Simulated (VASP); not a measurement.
# Cu3O2 (I4/mmm) in VASP: single point with PBE

Aim: the single point of Cu3O2 with PBE.

All numbers are computed with VASP 6.6.1; they aren't measurements. Logs are shortened: lines on timing, memory, paths and dates and some standing lists are left out, and cuts for length are marked.

## 1. The cell of the first run

It takes space group I4/mmm (No. 139, tetragonal). The conventional cell has a = 4.067 Å, b = 4.067 Å, c = 7.341 Å, α = 90.00°, β = 90.00°, γ = 90.00°. Within 2.4 Å of Cu (site symmetry -4m2) lie 2 O at 1.84 Å. Cu (site symmetry 4/mmm) has 4 O at 2.03 Å and 8 Cu at 2.74 Å within 2.8 Å. O (site symmetry mmm) has 4 Cu at 1.84 to 2.03 Å within 2.4 Å.

## 2. Single point, PBE

The input, INCAR:

```
SYSTEM = Cu3O2
  PREC = Accurate
  ENCUT = 820
  EDIFF = 1E-6
  ISMEAR = 0
  SIGMA = 0.15
  LREAL = .False.
  LASPH = .True.
  NELM = 120
  ALGO = Normal
  ISIF = 2
  LWAVE = .False.
  LCHARG = .False.
  GGA = PE
  NBANDS = 42
  GGA_COMPAT = .False.
```

The input, KPOINTS:

```
Automatic mesh
0
Gamma
  14 14 14
  0 0 0
```

The input, POSCAR:

```
Cu3O2
1.0
   -2.0333354225      2.0333354225      3.6707248177
    2.0333354225     -2.0333354225      3.6707248177
    2.0333354225      2.0333354225     -3.6707248177
Cu O
3 2
Direct
    0.2500000000      0.7500000000      0.5000000000
    0.7500000000      0.2500000000      0.5000000000
    0.0000000000      0.0000000000      0.0000000000
    0.0000000000      0.5000000000      0.5000000000
    0.5000000000      0.0000000000      0.5000000000
```

Potentials or basis: VASP PAW PBE potentials, release 64 (Cu_sv_GW, O).

On the command line:

```bash
> cat potpaw_PBE.64/Cu_sv_GW/POTCAR potpaw_PBE.64/O/POTCAR > POTCAR
> mpirun -np 1 vasp_std > vasp.out
```

OUTCAR:

```text
SYSTEM = Cu3O2
   PREC = Accurate
   ENCUT = 820
   EDIFF = 1E-6
   ISMEAR = 0
   LREAL = .False.
   LASPH = .True.
   NELM = 120
   ISIF = 2
   GGA = PE

 ion  position               nearest neighbor table
   1  0.250  0.750  0.500-   4 1.84   5 1.84
   2  0.750  0.250  0.500-   4 1.84   5 1.84
   3  0.000  0.000  0.000-   4 2.03   5 2.03   4 2.03   5 2.03
   4  0.000  0.500  0.500-   1 1.84   2 1.84   3 2.03   3 2.03
   5  0.500  0.000  0.500-   1 1.84   2 1.84   3 2.03   3 2.03

  LATTYP: Found a body centered tetragonal cell.
 ALAT       =     4.0666708450
 C/A-ratio  =     1.8052726457

  Lattice vectors:

 A1 = (  -2.0333354225,   2.0333354225,   3.6707248177)
 A2 = (   2.0333354225,  -2.0333354225,   3.6707248177)
 A3 = (   2.0333354225,   2.0333354225,  -3.6707248177)

Analysis of symmetry for initial positions (statically):
=====================================================================
 Subroutine PRICEL returns:
 Original cell was already a primitive cell.

 Routine SETGRP: Setting up the symmetry group for a
 body centered tetragonal supercell.

 Subroutine GETGRP returns: Found 16 space group operations
 (whereof 16 operations were pure point group operations)
 out of a pool of 16 trial point group operations.

The static configuration has the point symmetry D_4h.

Analysis of symmetry for dynamics (positions and initial velocities):
=====================================================================
 Subroutine PRICEL returns:
 Original cell was already a primitive cell.

 Routine SETGRP: Setting up the symmetry group for a
 body centered tetragonal supercell.

 Subroutine GETGRP returns: Found 16 space group operations
 (whereof 16 operations were pure point group operations)
 out of a pool of 16 trial point group operations.

The dynamic configuration has the point symmetry D_4h.

 Subroutine INISYM returns: Found 16 space group operations
 (whereof 16 operations are pure point group operations),
 and found     1 'primitive' translations

----------------------------------------------------------------------------------------

                                     Primitive cell

  volume of cell :      60.7058

  direct lattice vectors                    reciprocal lattice vectors
    -2.033335422  2.033335422  3.670724818     0.000000000  0.245901387  0.136212880
     2.033335422 -2.033335422  3.670724818     0.245901387  0.000000000  0.136212880
     2.033335422  2.033335422 -3.670724818     0.245901387  0.245901387  0.000000000

  length of vectors
     4.662952559  4.662952559  4.662952559     0.281107525  0.281107525  0.347757076

  position of ions in fractional coordinates (direct lattice)
     0.250000000  0.750000000  0.500000000
     0.750000000  0.250000000  0.500000000
     0.000000000  0.000000000  0.000000000
     0.000000000  0.500000000  0.500000000
     0.500000000  0.000000000  0.500000000

  ion indices of the primitive-cell ions
   primitive index   ion index
                 1           1
                 2           2
                 3           3
                 4           4
                 5           5

----------------------------------------------------------------------------------------

 KPOINTS: Automatic mesh

Automatic generation of k-mesh.
 Grid dimensions read from file:
 generate k-points for:   14   14   14

 Generating k-lattice:

  Cartesian coordinates                     Fractional coordinates (reciprocal lattice)
     0.000000000  0.017564385  0.009729491     0.071428571 -0.000000000  0.000000000
     0.017564385  0.000000000  0.009729491    -0.000000000  0.071428571  0.000000000
     0.017564385  0.017564385  0.000000000     0.000000000  0.000000000  0.071428571

  Length of vectors
     0.020079109  0.020079109  0.024839791

  Shift w.r.t. Gamma in fractional coordinates (k-lattice)
     0.000000000  0.000000000  0.000000000

 Subroutine IBZKPT returns following result:
 ===========================================

 Found    244 irreducible k-points:

 Following reciprocal coordinates:
            Coordinates               Weight
  0.000000  0.000000  0.000000      1.000000
  0.071429  0.000000  0.000000      8.000000
  0.142857 -0.000000  0.000000      8.000000
  0.214286 -0.000000  0.000000      8.000000
  0.285714 -0.000000  0.000000      8.000000
  0.357143 -0.000000  0.000000      8.000000
[... 16 lines left out ...]
  0.214286  0.142857  0.000000     16.000000
  0.285714  0.142857  0.000000     16.000000
 [... further k-points ...]
   k-points           NKPTS =    244   k-points in BZ     NKDIM =    244   number of bands    NBANDS=     42
   number of dos      NEDOS =    301   number of ions     NIONS =      5
   total plane-waves  NPLWV = 110592
   dimension x,y,z NGX =    48 NGY =   48 NGZ =   48
   dimension x,y,z NGXF=    96 NGYF=   96 NGZF=   96
   ions per type =               3   2
   NGX,Y,Z   is equivalent  to a cutoff of  17.11, 17.11, 17.11 a.u.
   NGXF,Y,Z  is equivalent  to a cutoff of  34.23, 34.23, 34.23 a.u.
 SYSTEM =  Cu3O2
   PREC   = accura    normal or accurate (medium, high low for compatibility)
   ISTART =      0    job   : 0-new  1-cont  2-samecut
   ICHARG =      2    charge: 1-file 2-atom 10-const
   ISPIN  =      1    spin polarized calculation?
   LNONCOLLINEAR =      F non collinear calculations
   LSORBIT =      F    spin-orbit coupling
   LASPH  =      T    aspherical Exc in radial PAW
   ENCUT  =  820.0 eV  60.27 Ry    7.76 a.u.  10.89 10.89 10.89*2*pi/ulx,y,z
   NELM   =    120;   NELMIN=  2; NELMDL= -5     # of ELM steps
   EDIFF  = 0.1E-05   stopping-criterion for ELM
   LREAL  =      F    real-space projection
   EDIFFG = 0.1E-04   stopping-criterion for IOM
   NSW    =      0    number of steps for IOM
   IBRION =     -1    ionic relax: 0-MD 1-quasi-New 2-CG
   NFREE  =      0    steps in history (QN), initial steepest desc. (CG)
   ISIF   =      2    stress and relaxation
   ISYM   =      2    0-nonsym 1-usesym 2-fastsym
   POTIM  = 0.5000    time-step for ionic-motion
   TEBEG  =    0.0;   TEEND  =   0.0 temperature during run
   PSTRESS=    0.0 pullay stress
   NELECT =      69.0000    total number of electrons
   NUPDOWN=      -1.0000    fix difference up-down
   EMIN   =  10.00;   EMAX   =-10.00  energy-range for DOS
   EFERMI =   0.00;   METHOD = LEGACY
   ISMEAR =     0;   SIGMA  =   0.15  broadening in eV -4-tet -1-fermi 0-gaus
   EFERMI_NEDOS =   21; number of points for ismear=-14 and -15
   IALGO  =     38    algorithm
   IMIX   =      4    mixing-type and parameters
     AMIX     =   0.40;   BMIX     =  1.00
     AMIX_MAG =   1.60;   BMIX_MAG =  1.00
  volume/ion in A,a.u.               =      12.14        81.93
  Fermi-wavevector in a.u.,A,eV,Ry     =   1.708498  3.228594 39.714953  2.918967
  Thomas-Fermi vector in A             =   2.787155
   LORBIT       =      0    0 simple, 1 ext, 2 COOP (PROOUT), +10 PAW based schemes
   GGA     = PE    functional components
   LHFCALC =     F    Hartree Fock is set to
   AEXX    =    0.0000 exact exchange contribution
   IVDW    =     0    specifies the selected vdW correction
   LEPSILON=     F    determine dielectric tensor
   LRPA    =     F    only Hartree local field effects (RPA)
 non-spin polarized calculation
 Gauss-broadening in eV      SIGMA  =   0.15
  energy-cutoff  :      820.00
  volume of cell :       60.71
 maximum number of plane-waves:      3278
 NGX is ok and might be reduce to    48

 number of electron      68.9999995 magnetization

 Free energy of the ion-electron system (eV)
  ---------------------------------------------------
  ext. energy  EPLUGINS =         0.00000000
  ---------------------------------------------------
  free energy    TOTEN  =       -22.94177066 eV

  energy without entropy =      -22.91813415  energy(sigma->0) =      -22.92995241

 E-fermi :   4.2931     XC(G=0): -11.4871

 val. band max:        4.2907132844   @ k =  -0.1429   0.1429   0.0714
 cond. band min:       4.2977737056   @ k =  -0.2143   0.1429   0.0000
 fundamental gap:      0.0070604212
 Fermi energy:         4.2931449863

 k-point     1 :       0.0000    0.0000    0.0000
  band No.  band energies     occupation
      1    -108.1655      2.00000
      2    -107.8986      2.00000
      3    -107.8972      2.00000
      4     -65.5604      2.00000
      5     -65.5604      2.00000
      6     -65.5216      2.00000
[... 34 lines left out ...]
     41      15.2834      0.00000
     42      15.6557      0.00000

 k-point     2 :       0.0714    0.0000    0.0000
  band No.  band energies     occupation
      1    -108.1654      2.00000
      2    -107.8985      2.00000
      3    -107.8971      2.00000
      4     -65.5603      2.00000
      5     -65.5603      2.00000
      6     -65.5214      2.00000
[... 34 lines left out ...]
     41      14.9782      0.00000
     42      16.1445      0.00000

 k-point     3 :       0.1429   -0.0000    0.0000
  band No.  band energies     occupation
      1    -108.1653      2.00000
      2    -107.8985      2.00000
      3    -107.8971      2.00000
      4     -65.5605      2.00000
      5     -65.5603      2.00000
      6     -65.5209      2.00000
[... 34 lines left out ...]
     41      14.7990      0.00000
     42      16.3413      0.00000

 k-point     4 :       0.2143   -0.0000    0.0000
  band No.  band energies     occupation
      1    -108.1653      2.00000
      2    -107.8984      2.00000
      3    -107.8972      2.00000
      4     -65.5607      2.00000
      5     -65.5603      2.00000
      6     -65.5204      2.00000
[... 844 lines left out ...]
     41      14.6636      0.00000
     42      15.5307      0.00000

 k-point    23 :       0.2143    0.1429    0.0000
  band No.  band energies     occupation
      1    -108.1653      2.00000
      2    -107.8983      2.00000
      3    -107.8972      2.00000
      4     -65.5608      2.00000
      5     -65.5604      2.00000
      6     -65.5196      2.00000
[... 34 lines left out ...]
     41      14.5211      0.00000
     42      15.5053      0.00000

 k-point    24 :       0.2857    0.1429    0.0000
  band No.  band energies     occupation
      1    -108.1653      2.00000
      2    -107.8983      2.00000
      3    -107.8973      2.00000
      4     -65.5610      2.00000
      5     -65.5605      2.00000
      6     -65.5191      2.00000
[... 34 lines left out ...]
     41      14.3531      0.00000
     42      15.4401      0.00000

 [... further k-points ...]
[... 5 lines left out ...]
  --------------------------------------------------------------------------------------
  -------------------------------------------------------------------------------------
  Total       -0.3373890     -0.3373890     -0.3342314      0.0000000     -0.0000000      0.0000000
  in kB       -8.9045420     -8.9045420     -8.8212062      0.0000000     -0.0000000      0.0000000
  external PRESSURE =      -8.8767634 kB  Pullay stress =       0.0000000 kB

 VOLUME and BASIS-vectors are now :
 -----------------------------------------------------------------------------
  energy-cutoff  :      820.00
  volume of cell :       60.71
      direct lattice vectors                 reciprocal lattice vectors
    -2.033335422  2.033335422  3.670724818     0.000000000  0.245901387  0.136212880
     2.033335422 -2.033335422  3.670724818     0.245901387  0.000000000  0.136212880
     2.033335422  2.033335422 -3.670724818     0.245901387  0.245901387  0.000000000

 POSITION                                       TOTAL-FORCE (eV/Angst)
 -----------------------------------------------------------------------------------
      2.03334      0.00000      1.83536         0.000000      0.000000      0.000000
      0.00000      2.03334      1.83536        -0.000000     -0.000000      0.000000
      0.00000      0.00000      0.00000        -0.000000      0.000000     -0.000000
      2.03334      0.00000      0.00000        -0.000000      0.000000     -0.000000
      0.00000      2.03334      0.00000        -0.000000      0.000000     -0.000000
 -----------------------------------------------------------------------------------
    total drift:                               -0.000000     -0.000000      0.000000

  FREE ENERGIE OF THE ION-ELECTRON SYSTEM (eV)
  ---------------------------------------------------
  free  energy   TOTEN  =       -22.9417706612 eV

  energy  without entropy=      -22.9181341534  energy(sigma->0) =      -22.92995241
```

It took 19 min on 1 thread of Intel Xeon 6975P-C (Granite Rapids), shared host; peak memory 1.1 GiB.

What came out:

```
Free energy            : -22.9418 eV
Pressure               : -0.9 GPa
Band gap on the k mesh : zero (an odd number of electrons rules out a gap without spin polarisation)
```

With open d or f shells a metallic result of PBE can be an artefact of self-interaction; +U or a hybrid may open a gap.
